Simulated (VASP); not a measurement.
Set up this calculation in VASP 6.6.1, as the native input.

```
Task                   : single point
Functional             : LDA
Potentials or basis    : VASP PAW LDA potentials, release 64 (Ba_sv, F)
Cutoff                 : 600 eV
k mesh                 : 6 × 6 × 6
Occupations            : gaussian, width 0.02 eV
Spin                   : no spin polarisation
Dipole correction      : no
Further INCAR settings : ALGO = Normal; EDIFF = 1e-06; NBANDS = 19
```

The structure of BaF2 lies in POSCAR:

```
BaF2
1.0
    0.0000000000      3.1446597195      3.1446597195
    3.1446597195      0.0000000000      3.1446597195
    3.1446597195      3.1446597195      0.0000000000
Ba F
1 2
Direct
    0.0000000000      0.0000000000      0.0000000000
    0.2500000000      0.2500000000      0.2500000000
    0.7500000000      0.7500000000      0.7500000000
```

This cell differs from its parent crystal: functional LDA, strained.

One way to write it, as run:

INCAR

```
SYSTEM = BaF2
PREC = Accurate ; ENCUT = 600
EDIFF = 1E-6 ; ISMEAR = 0
SIGMA = 0.02 ; LREAL = .FALSE.
LASPH = .TRUE. ; NELM = 120
ALGO = Normal ; ISIF = 2
LWAVE = .FALSE. ; LCHARG = .FALSE.
GGA = CA ; NBANDS = 19
GGA_COMPAT = .FALSE.
```

KPOINTS

```
Automatic mesh
0
G
  6 6 6
  0 0 0
```

Potentials or basis: VASP PAW LDA potentials, release 64 (Ba_sv, F).

Run with:

```sh
$ cat potpaw_LDA.64/Ba_sv/POTCAR potpaw_LDA.64/F/POTCAR > POTCAR
$ mpirun -np 1 vasp_std > vasp.out
```

Results of the run:

```yaml
Pressure: -5.5 GPa
Band_gap_on_the_k_mesh: 6.22 eV, indirect (least direct gap 6.28 eV)
```

Caveat: the cell differs from its parent crystal (functional LDA, strained); spin-orbit coupling is left out, which moves the levels of the heavy elements.

Run time: 21 s on 1 thread of Intel(R) Xeon(R) Platinum 8488C (Sapphire Rapids), on a shared host, peak memory 0.17 GiB.
